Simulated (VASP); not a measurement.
# Zr5N (P6/mmm) in VASP: notebook

Zr5N is run at these levels: PBE; tasks: single point, relaxation of cell and atoms.

Program: VASP 6.6.1. These are calculated values, not measurements. Logs are shortened: lines on timing, memory, paths and dates and some standing lists are left out, and cuts for length are marked.

## (1) The cell of the first run

It takes space group P6/mmm (No. 191, hexagonal). The conventional cell has a = 5.575 Å, b = 5.575 Å, c = 5.269 Å, α = 90.00°, β = 90.00°, γ = 120.00°. Zr (site symmetry mmm) has 8 Zr at 2.79 to 3.09 Å and 4 N at 3.84 Å within 3.9 Å. Zr (site symmetry -6m2) has 9 Zr at 3.09 to 3.22 Å and 3 N at 3.22 Å within 4.1 Å. Within 4.2 Å of N (site symmetry 6/mmm) lie 18 Zr at 3.22 to 3.84 Å.

The cell was generated, and may not be a known phase.

## (2) Single point, PBE

The input, INCAR:

```
SYSTEM = Zr5N
  PREC = Accurate
  ENCUT = 520
  EDIFF = 1E-6
  ISMEAR = 0
  SIGMA = 0.1
  LREAL = .False.
  LASPH = .True.
  NELM = 60
  ALGO = Normal
  ISIF = 2
  LWAVE = .False.
  LCHARG = .True.
  GGA = PE
  LELF = .True.
  LVHAR = .True.
  NBANDS = 42
```

The input, KPOINTS:

```
regular mesh
0
Gamma
  6 6 4
  0 0 0
```

The input, POSCAR:

```
Zr5N
1.0
    5.5747058391     -0.0000000031      0.0000000000
   -2.7873529169      4.8278368768      0.0000000000
    0.0000000000      0.0000000000      5.2688219988
Zr N
5 1
Direct
    0.0000000000      0.5000000000      0.5000000000
    0.3333333333      0.6666666667      0.0000000000
    0.6666666667      0.3333333333      0.0000000000
    0.5000000000      0.0000000000      0.5000000000
    0.5000000000      0.5000000000      0.5000000000
    0.0000000000      0.0000000000      0.0000000000
```

Potentials or basis: VASP PAW PBE potentials, release 64 (Zr_sv, N).

Command:

```
$ cat potpaw_PBE.64/Zr_sv/POTCAR potpaw_PBE.64/N/POTCAR > POTCAR
$ mpirun -np 1 vasp_std > vasp.out
```

OUTCAR:

```text
SYSTEM = Zr5N
   PREC = Accurate
   ENCUT = 520
   EDIFF = 1E-6
   ISMEAR = 0
   LREAL = .False.
   LASPH = .True.
   NELM = 60
   ISIF = 2
   GGA = PE

 ion  position               nearest neighbor table
   1  0.000  0.500  0.500-   4 2.79   4 2.79   5 2.79   5 2.79   2 3.09   3 3.09   2 3.09   3 3.09

   2  0.333  0.667  0.000-   4 3.09   4 3.09   1 3.09   1 3.09   5 3.09   5 3.09   3 3.22   3 3.22
                             3 3.22
   3  0.667  0.333  0.000-   4 3.09   4 3.09   1 3.09   1 3.09   5 3.09   5 3.09   2 3.22   2 3.22
                             2 3.22
   4  0.500  0.000  0.500-   1 2.79   1 2.79   5 2.79   5 2.79   2 3.09   3 3.09   3 3.09   2 3.09

   5  0.500  0.500  0.500-   4 2.79   4 2.79   1 2.79   1 2.79   2 3.09   3 3.09   3 3.09   2 3.09

   6  0.000  0.000  0.000-

  LATTYP: Found a hexagonal cell.
 ALAT       =     5.5747058391
 C/A-ratio  =     0.9451300483

  Lattice vectors:

 A1 = (   5.5747058391,  -0.0000000031,   0.0000000000)
 A2 = (  -2.7873529169,   4.8278368768,   0.0000000000)
 A3 = (   0.0000000000,   0.0000000000,   5.2688219988)

Analysis of symmetry for initial positions (statically):
=====================================================================
 Subroutine PRICEL returns:
 Original cell was already a primitive cell.

 Routine SETGRP: Setting up the symmetry group for a
 hexagonal supercell.

 Subroutine GETGRP returns: Found 24 space group operations
 (whereof 24 operations were pure point group operations)
 out of a pool of 24 trial point group operations.

The static configuration has the point symmetry D_6h.

Analysis of symmetry for dynamics (positions and initial velocities):
=====================================================================
 Subroutine PRICEL returns:
 Original cell was already a primitive cell.

 Routine SETGRP: Setting up the symmetry group for a
 hexagonal supercell.

 Subroutine GETGRP returns: Found 24 space group operations
 (whereof 24 operations were pure point group operations)
 out of a pool of 24 trial point group operations.

The dynamic configuration has the point symmetry D_6h.

 Subroutine INISYM returns: Found 24 space group operations
 (whereof 24 operations are pure point group operations),
 and found     1 'primitive' translations

----------------------------------------------------------------------------------------

                                     Primitive cell

  volume of cell :     141.8039

  direct lattice vectors                    reciprocal lattice vectors
     5.574705839 -0.000000003  0.000000000     0.179381662  0.103566051  0.000000000
    -2.787352917  4.827836877  0.000000000     0.000000000  0.207132102  0.000000000
     0.000000000  0.000000000  5.268821999     0.000000000  0.000000000  0.189795746

  length of vectors
     5.574705839  5.574705839  5.268821999     0.207132102  0.207132102  0.189795746

  position of ions in fractional coordinates (direct lattice)
     0.000000000  0.500000000  0.500000000
     0.333333333  0.666666667  0.000000000
     0.666666667  0.333333333  0.000000000
     0.500000000  0.000000000  0.500000000
     0.500000000  0.500000000  0.500000000
     0.000000000  0.000000000  0.000000000

  ion indices of the primitive-cell ions
   primitive index   ion index
                 1           1
                 2           2
                 3           3
                 4           4
                 5           5
                 6           6

----------------------------------------------------------------------------------------

 KPOINTS: regular mesh

Automatic generation of k-mesh.
 Grid dimensions read from file:
 generate k-points for:    6    6    4

 Generating k-lattice:

  Cartesian coordinates                     Fractional coordinates (reciprocal lattice)
     0.029896944  0.017261008  0.000000000     0.166666667  0.000000000  0.000000000
     0.000000000  0.034522017  0.000000000     0.000000000  0.166666667  0.000000000
     0.000000000  0.000000000  0.047448936     0.000000000  0.000000000  0.250000000

  Length of vectors
     0.034522017  0.034522017  0.047448936

  Shift w.r.t. Gamma in fractional coordinates (k-lattice)
     0.000000000  0.000000000  0.000000000

 Subroutine IBZKPT returns following result:
 ===========================================

 Found     21 irreducible k-points:

 Following reciprocal coordinates:
            Coordinates               Weight
  0.000000  0.000000  0.000000      1.000000
  0.166667  0.000000  0.000000      6.000000
  0.333333  0.000000  0.000000      6.000000
  0.500000  0.000000  0.000000      3.000000
  0.166667  0.166667  0.000000      6.000000
  0.333333  0.166667  0.000000     12.000000
[... 13 lines left out ...]
  0.333333  0.166667  0.500000     12.000000
  0.333333  0.333333  0.500000      2.000000
   k-points           NKPTS =     21   k-points in BZ     NKDIM =     21   number of bands    NBANDS=     42
   number of dos      NEDOS =    301   number of ions     NIONS =      6
   total plane-waves  NPLWV =  70560
   dimension x,y,z NGX =    42 NGY =   42 NGZ =   40
   dimension x,y,z NGXF=    84 NGYF=   84 NGZF=   80
   ions per type =               5   1
   NGX,Y,Z   is equivalent  to a cutoff of  12.53, 12.53, 12.62 a.u.
   NGXF,Y,Z  is equivalent  to a cutoff of  25.05, 25.05, 25.24 a.u.
 SYSTEM =  Zr5N
   PREC   = accura    normal or accurate (medium, high low for compatibility)
   ISTART =      0    job   : 0-new  1-cont  2-samecut
   ICHARG =      2    charge: 1-file 2-atom 10-const
   ISPIN  =      1    spin polarized calculation?
   LNONCOLLINEAR =      F non collinear calculations
   LSORBIT =      F    spin-orbit coupling
   LASPH  =      T    aspherical Exc in radial PAW
   ENCUT  =  520.0 eV  38.22 Ry    6.18 a.u.  10.37 10.37  9.80*2*pi/ulx,y,z
   NELM   =     60;   NELMIN=  2; NELMDL= -5     # of ELM steps
   EDIFF  = 0.1E-05   stopping-criterion for ELM
   LREAL  =      F    real-space projection
   EDIFFG = 0.1E-04   stopping-criterion for IOM
   NSW    =      0    number of steps for IOM
   IBRION =     -1    ionic relax: 0-MD 1-quasi-New 2-CG
   NFREE  =      0    steps in history (QN), initial steepest desc. (CG)
   ISIF   =      2    stress and relaxation
   ISYM   =      2    0-nonsym 1-usesym 2-fastsym
   POTIM  = 0.5000    time-step for ionic-motion
   TEBEG  =    0.0;   TEEND  =   0.0 temperature during run
   PSTRESS=    0.0 pullay stress
   NELECT =      65.0000    total number of electrons
   NUPDOWN=      -1.0000    fix difference up-down
   EMIN   =  10.00;   EMAX   =-10.00  energy-range for DOS
   EFERMI =   0.00;   METHOD = LEGACY
   ISMEAR =     0;   SIGMA  =   0.10  broadening in eV -4-tet -1-fermi 0-gaus
   EFERMI_NEDOS =   21; number of points for ismear=-14 and -15
   IALGO  =     38    algorithm
   IMIX   =      4    mixing-type and parameters
     AMIX     =   0.40;   BMIX     =  1.00
     AMIX_MAG =   1.60;   BMIX_MAG =  1.00
  volume/ion in A,a.u.               =      23.63       159.49
  Fermi-wavevector in a.u.,A,eV,Ry     =   1.262263  2.385332 21.678277  1.593308
  Thomas-Fermi vector in A             =   2.395680
   LORBIT       =      0    0 simple, 1 ext, 2 COOP (PROOUT), +10 PAW based schemes
   GGA     = PE    functional components
   LHFCALC =     F    Hartree Fock is set to
   AEXX    =    0.0000 exact exchange contribution
   IVDW    =     0    specifies the selected vdW correction
   LEPSILON=     F    determine dielectric tensor
   LRPA    =     F    only Hartree local field effects (RPA)
 non-spin polarized calculation
 Gauss-broadening in eV      SIGMA  =   0.10
  energy-cutoff  :      520.00
  volume of cell :      141.80
 maximum number of plane-waves:      3853
 NGX is ok and might be reduce to    42

 number of electron      65.0000002 magnetization

 Free energy of the ion-electron system (eV)
  ---------------------------------------------------
  ext. energy  EPLUGINS =         0.00000000
  ---------------------------------------------------
  free energy    TOTEN  =       -42.11603567 eV

  energy without entropy =      -42.06033545  energy(sigma->0) =      -42.08818556

 E-fermi :   6.7932     XC(G=0): -10.3200

 val. band max:        6.7915932416   @ k =   0.1667   0.1667   0.5000
 cond. band min:       6.8104819019   @ k =   0.3333   0.3333   0.5000
 fundamental gap:      0.0188886603
 Fermi energy:         6.7932308653

 k-point     1 :       0.0000    0.0000    0.0000
  band No.  band energies     occupation
      1     -42.0728      2.00000
      2     -41.9913      2.00000
      3     -41.5678      2.00000
      4     -41.2476      2.00000
      5     -41.2476      2.00000
      6     -20.8055      2.00000
[... 34 lines left out ...]
     41       9.7884      0.00000
     42      10.1905      0.00000

 k-point     2 :       0.1667    0.0000    0.0000
  band No.  band energies     occupation
      1     -42.0676      2.00000
      2     -41.9959      2.00000
      3     -41.5500      2.00000
      4     -41.2676      2.00000
      5     -41.2477      2.00000
      6     -20.7066      2.00000
[... 34 lines left out ...]
     41       9.4826      0.00000
     42      10.0072      0.00000

 k-point     3 :       0.3333    0.0000    0.0000
  band No.  band energies     occupation
      1     -42.0546      2.00000
      2     -42.0077      2.00000
      3     -41.5033      2.00000
      4     -41.3185      2.00000
      5     -41.2480      2.00000
      6     -20.4956      2.00000
[... 34 lines left out ...]
     41       9.2567      0.00000
     42       9.4364      0.00000

 k-point     4 :       0.5000    0.0000    0.0000
  band No.  band energies     occupation
      1     -42.0444      2.00000
      2     -42.0174      2.00000
      3     -41.4652      2.00000
      4     -41.3588      2.00000
      5     -41.2481      2.00000
      6     -20.4074      2.00000
[... 709 lines left out ...]
     41       9.1620      0.00000
     42       9.4594      0.00000

 k-point    20 :       0.3333    0.1667    0.5000
  band No.  band energies     occupation
      1     -42.0355      2.00000
      2     -42.0134      2.00000
      3     -41.4754      2.00000
      4     -41.3632      2.00000
      5     -41.2481      2.00000
      6     -20.5289      2.00000
[... 34 lines left out ...]
     41       8.8753      0.00000
     42       8.9035      0.00000

 k-point    21 :       0.3333    0.3333    0.5000
  band No.  band energies     occupation
      1     -42.0244      2.00000
      2     -42.0244      2.00000
      3     -41.4196      2.00000
      4     -41.4196      2.00000
      5     -41.2482      2.00000
      6     -20.3465      2.00000
[... 34 lines left out ...]
     41       8.7547      0.00000
     42       9.4291      0.00000

------------------------ aborting loop because EDIFF is reached ----------------------------------------

  FORCE on cell =-STRESS in cart. coord.  units (eV):
  Direction    XX          YY          ZZ          XY          YZ          ZX
  --------------------------------------------------------------------------------------
  -------------------------------------------------------------------------------------
  Total       -0.1598550     -0.1598550     -0.0228022      0.0000000     -0.0000000      0.0000000
  in kB       -1.8061290     -1.8061290     -0.2576314      0.0000000     -0.0000000      0.0000000
  external PRESSURE =      -1.2899631 kB  Pullay stress =       0.0000000 kB

 VOLUME and BASIS-vectors are now :
 -----------------------------------------------------------------------------
  energy-cutoff  :      520.00
  volume of cell :      141.80
      direct lattice vectors                 reciprocal lattice vectors
     5.574705839 -0.000000003  0.000000000     0.179381662  0.103566051  0.000000000
    -2.787352917  4.827836877  0.000000000     0.000000000  0.207132102  0.000000000
     0.000000000  0.000000000  5.268821999     0.000000000  0.000000000  0.189795746

 POSITION                                       TOTAL-FORCE (eV/Angst)
 -----------------------------------------------------------------------------------
     -1.39368      2.41392      2.63441         0.000000     -0.000000      0.000000
      0.00000      3.21856      0.00000        -0.000000     -0.000000      0.000000
      2.78735      1.60928      0.00000        -0.000000      0.000000      0.000000
      2.78735     -0.00000      2.63441         0.000000     -0.000000      0.000000
      1.39368      2.41392      2.63441         0.000000     -0.000000      0.000000
      0.00000      0.00000      0.00000         0.000000     -0.000000      0.000000
 -----------------------------------------------------------------------------------
    total drift:                               -0.000000     -0.000000      0.000000

  FREE ENERGIE OF THE ION-ELECTRON SYSTEM (eV)
  ---------------------------------------------------
  free  energy   TOTEN  =       -42.1160356655 eV

  energy  without entropy=      -42.0603354517  energy(sigma->0) =      -42.08818556
```

It took 1.8 min on 1 thread of AMD EPYC 9R45 (Zen 5), shared host; peak memory 0.26 GiB.

Results:

* Free energy: -42.1160 eV
* Pressure: -0.1 GPa
* Band gap on the k mesh: zero (an odd number of electrons rules out a gap without spin polarisation)

Stress tensor (GPa, compression positive):
```
-0.18  0.00  0.00
 0.00 -0.18  0.00
 0.00  0.00 -0.03
```

Levels at points of the mesh, in eV from the Fermi level:
```tsv
k point	band 30	band 31	band 32	band 33	band 34	band 35	band 36	band 37
(0.00, 0.00, 0.00)	-1.14	-0.96	-0.96	-0.44	-0.44	0.29	0.29	0.56
(0.50, 0.00, 0.00)	-0.62	-0.53	-0.12	0.18	0.38	0.46	0.54	1.21
(0.00, 0.00, 0.50)	-0.50	-0.50	-0.06	0.45	0.67	0.70	0.70	0.77
(0.50, 0.00, 0.50)	-0.59	-0.44	-0.10	0.05	0.32	0.83	1.00	1.08
```

## (3) Single point, PBE

This run uses another cell than the first one, of 16.10 Å³/atom.

The input, INCAR:

```
SYSTEM = Zr5N
PREC = Accurate ; ENCUT = 520
EDIFF = 1E-7 ; ISMEAR = 0
SIGMA = 0.1 ; LREAL = .FALSE.
LASPH = .TRUE. ; NELM = 60
ALGO = Normal ; ISIF = 2
LWAVE = .FALSE. ; LCHARG = .FALSE.
GGA = PE ; NBANDS = 42
```

The input, KPOINTS:

```
regular mesh
0
G
  6 6 4
  0 0 0
```

The input, POSCAR:

```
Zr5N
1.0
    5.2091114500      0.0000000000      0.0000000000
   -2.6045557200      4.5112228500      0.0000000000
    0.0000000000      0.0000000000      4.1099724500
Zr N
5 1
Direct
    0.0000000000      0.5000000000      0.5000000000
    0.3333333300      0.6666666700      0.0000000000
    0.6666666700      0.3333333300      0.0000000000
    0.5000000000      0.0000000000      0.5000000000
    0.5000000000      0.5000000000      0.5000000000
    0.0000000000      0.0000000000      0.0000000000
```

Potentials or basis: VASP PAW PBE potentials, release 64 (Zr_sv, N).

Command:

```
$ cat potpaw_PBE.64/Zr_sv/POTCAR potpaw_PBE.64/N/POTCAR > POTCAR
$ mpirun -np 1 vasp_std > vasp.out
```

Run time: 60 s. Hardware: 1 thread of AMD EPYC 9R45 (Zen 5), shared host; peak memory 0.21 GiB.

The run converged. Its results:

| Item | Value |
| --- | --- |
| Free energy | -36.4005 eV |
| Pressure | 50.6 GPa |
| Band gap on the k mesh | zero (an odd number of electrons rules out a gap without spin polarisation) |

Stress tensor (GPa, compression positive):
```
42.94  0.00  0.00
 0.00 42.94  0.00
 0.00  0.00 66.00
```

Levels at points of the mesh, in eV from the Fermi level:
| k point | band 30 | band 31 | band 32 | band 33 | band 34 | band 35 | band 36 | band 37 |
| --- | --- | --- | --- | --- | --- | --- | --- | --- |
| (0.00, 0.00, 0.00) | -1.51 | -1.47 | -0.39 | -0.27 | -0.27 | 1.56 | 1.56 | 2.41 |
| (0.50, 0.00, 0.00) | -0.85 | -0.74 | -0.70 | -0.51 | 0.54 | 0.55 | 1.06 | 1.77 |
| (0.00, 0.00, 0.50) | -0.62 | -0.62 | 1.05 | 1.11 | 1.11 | 1.36 | 1.36 | 1.91 |
| (0.50, 0.00, 0.50) | -1.06 | -0.80 | 0.36 | 0.37 | 0.47 | 0.77 | 1.47 | 1.62 |

Caveat: the k points lie up to 0.38 Å⁻¹ apart, too coarse for converged energies and pressures of a metal.

(Continued in part 2 of 2.)

The gap in the log of VASP goes by the Fermi energy; the results here count the filled bands.